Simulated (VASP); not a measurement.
# SiRu (Pm-3m) in VASP: a series of runs, part 2 of 2

VASP 6.6.1.

## (4) Single point, PBE

This run uses another cell than the first one, of 12.40 Å³/atom.

INCAR

```
PREC = Accurate
ENCUT = 500
EDIFF = 1E-6
ISMEAR = -1
SIGMA = 0.05
LREAL = F
LASPH = T
NELM = 120
ALGO = Normal
ISIF = 2
LWAVE = F
LCHARG = T
GGA = PE
LELF = T
LVHAR = T
NBANDS = 16
GGA_COMPAT = F
```

KPOINTS

```
Automatic mesh
0
Gamma
  13 13 13
```

POSCAR

```
SiRu
1.0
    2.9161240700      0.0000000000      0.0000000000
    0.0000000000      2.9161240700      0.0000000000
    0.0000000000      0.0000000000      2.9161240700
Ru Si
1 1
Direct
    0.0000000000      0.0000000000      0.0000000000
    0.5000000000      0.5000000000      0.5000000000
```

Potentials or basis: VASP PAW PBE potentials, release 64 (Ru_pv, Si).

Command:

```bash
> cat potpaw_PBE.64/Ru_pv/POTCAR potpaw_PBE.64/Si/POTCAR > POTCAR
> mpirun -np 1 vasp_std > vasp.out
```

OUTCAR:

```text
PREC = Accurate
   ENCUT = 500
   EDIFF = 1E-6
   ISMEAR = -1
   LREAL = F
   LASPH = T
   NELM = 120
   ISIF = 2
   GGA = PE

 ion  position               nearest neighbor table
   1  0.000  0.000  0.000-   2 2.53   2 2.53   2 2.53   2 2.53   2 2.53   2 2.53   2 2.53   2 2.53

   2  0.500  0.500  0.500-   1 2.53   1 2.53   1 2.53   1 2.53   1 2.53   1 2.53   1 2.53   1 2.53

  LATTYP: Found a simple cubic cell.
 ALAT       =     2.9161240700

[... 642 lines left out ...]

 [... further k-points ...]

------------------------ aborting loop because EDIFF is reached ----------------------------------------

  FORCE on cell =-STRESS in cart. coord.  units (eV):
  Direction    XX          YY          ZZ          XY          YZ          ZX
  --------------------------------------------------------------------------------------
  -------------------------------------------------------------------------------------
  Total        0.8567720      0.8567720      0.8567720     -0.0000000      0.0000000     -0.0000000
  in kB       55.3551297     55.3551297     55.3551297     -0.0000000      0.0000000     -0.0000000
  external PRESSURE =      55.3551297 kB  Pullay stress =       0.0000000 kB

 VOLUME and BASIS-vectors are now :
 -----------------------------------------------------------------------------
  energy-cutoff  :      500.00
  volume of cell :       24.80
      direct lattice vectors                 reciprocal lattice vectors
     2.916124070  0.000000000  0.000000000     0.342920938  0.000000000  0.000000000
     0.000000000  2.916124070  0.000000000     0.000000000  0.342920938  0.000000000
     0.000000000  0.000000000  2.916124070     0.000000000  0.000000000  0.342920938

 POSITION                                       TOTAL-FORCE (eV/Angst)
 -----------------------------------------------------------------------------------
      0.00000      0.00000      0.00000         0.000000      0.000000      0.000000
      1.45806      1.45806      1.45806         0.000000      0.000000      0.000000
 -----------------------------------------------------------------------------------
    total drift:                                0.000000      0.000000      0.000000

  FREE ENERGIE OF THE ION-ELECTRON SYSTEM (eV)
  ---------------------------------------------------
  free  energy   TOTEN  =       -15.9036658239 eV

  energy  without entropy=      -15.9007857901  energy(sigma->0) =      -15.90222581
```

OSZICAR:

```text
N       E                     dE             d eps       ncg     rms          rms(c)
DAV:   1     0.123938288082E+03    0.12394E+03   -0.99234E+03  2688   0.109E+03
DAV:   2    -0.145778364971E+02   -0.13852E+03   -0.13385E+03  3120   0.310E+02
DAV:   3    -0.166145781573E+02   -0.20367E+01   -0.20303E+01  3320   0.392E+01
DAV:   4    -0.166233442240E+02   -0.87661E-02   -0.87650E-02  3392   0.284E+00
DAV:   5    -0.166234332282E+02   -0.89004E-04   -0.89000E-04  3360   0.249E-01    0.169E+01
DAV:   6    -0.160229604978E+02    0.60047E+00   -0.28968E+00  2952   0.179E+01    0.413E+00
DAV:   7    -0.159235137658E+02    0.99447E-01   -0.30975E-01  2848   0.595E+00    0.384E+00
DAV:   8    -0.159036888019E+02    0.19825E-01   -0.44411E-02  3080   0.176E+00    0.339E-01
DAV:   9    -0.159036746774E+02    0.14124E-04   -0.56117E-04  3336   0.190E-01    0.252E-01
DAV:  10    -0.159036762098E+02   -0.15324E-05   -0.16472E-04  2936   0.141E-01    0.312E-02
DAV:  11    -0.159036664896E+02    0.97202E-05   -0.13410E-05  3120   0.404E-02    0.101E-02
DAV:  12    -0.159036658239E+02    0.66564E-06   -0.18543E-07  2000   0.389E-03
   1 F= -.15903666E+02 E0= -.15902226E+02  d E =-.288003E-02
```

Run time: 18 s. Hardware: 1 thread of Intel Xeon Platinum 8259CL at 2.50GHz (Skylake/Cascade Lake), shared host; peak memory 0.16 GiB.

Results:

```yaml
Free_energy: -15.9037 eV
Pressure: 5.5 GPa
Band_gap_on_the_k_mesh: zero (bands 9 and 10 overlap by 0.86 eV)
```

Caveat: the cell stands under pressure.

## (5) Single point, PBE

This run uses another cell than the first one, of 12.40 Å³/atom.

INCAR

```
SYSTEM = SiRu
PREC = Accurate ; ENCUT = 500
EDIFF = 1E-6 ; ISMEAR = -1
SIGMA = 0.05 ; LREAL = .FALSE.
LASPH = .TRUE. ; NELM = 120
ALGO = Normal ; ISIF = 2
LWAVE = .FALSE. ; LCHARG = .TRUE.
GGA = PE ; LELF = .TRUE.
LVHAR = .TRUE. ; NBANDS = 16
GGA_COMPAT = .FALSE.
```

KPOINTS

```
Automatic mesh
0
G
  13 13 13
  0 0 0
```

POSCAR is that of step 4.

Command:

```bash
> cat potpaw_PBE.64/Ru_pv/POTCAR potpaw_PBE.64/Si/POTCAR > POTCAR
> mpirun -np 1 vasp_std > vasp.out
```

It took 24 s on 1 thread of Intel Xeon Platinum 8259CL at 2.50GHz (Skylake/Cascade Lake), shared host; peak memory 0.16 GiB.

It converged, with:

```
Free energy            : -15.9037 eV
Pressure               : 5.5 GPa
Band gap on the k mesh : zero (bands 9 and 10 overlap by 0.86 eV)
```

Levels at points of the mesh, in eV from the Fermi level:
| k point | band 5 | band 6 | band 7 | band 8 | band 9 | band 10 | band 11 | band 12 | band 13 | band 14 |
| --- | --- | --- | --- | --- | --- | --- | --- | --- | --- | --- |
| (0.00, 0.00, 0.00) | -5.36 | -5.36 | -1.13 | -1.13 | -1.13 | 2.43 | 2.43 | 2.43 | 9.20 | 9.20 |

Caveat: the cell stands under pressure.

## (6) The runs side by side

| level | cell | k mesh | cutoff (eV) | gap on the mesh (eV) | pressure (GPa) |
| --- | --- | --- | --- | --- | --- |
| r2SCAN | a = 2.973 Å, 2 atoms | 9 × 9 × 9 | 550 | none | -14.0 |
| PBE | a = 2.916 Å, 2 atoms | 11 × 11 × 11 | 500 | none | 5.5 |
| PBE | a = 2.916 Å, 2 atoms | 13 × 13 × 13 | 500 | none | 5.5 |

Alike in all rows: task single point; potentials or basis VASP PAW PBE potentials, release 64 (Ru_pv, Si); no spin polarisation; smearing fermi-dirac 0.05 eV.

Caveats: the cell stands under pressure (at least some runs); the cell stands under tension (at least some runs); the PAW data sets were made with another functional, which shifts forces and pressure a little (at least some runs).

Absolute energies hang on the potentials; compare differences alone.
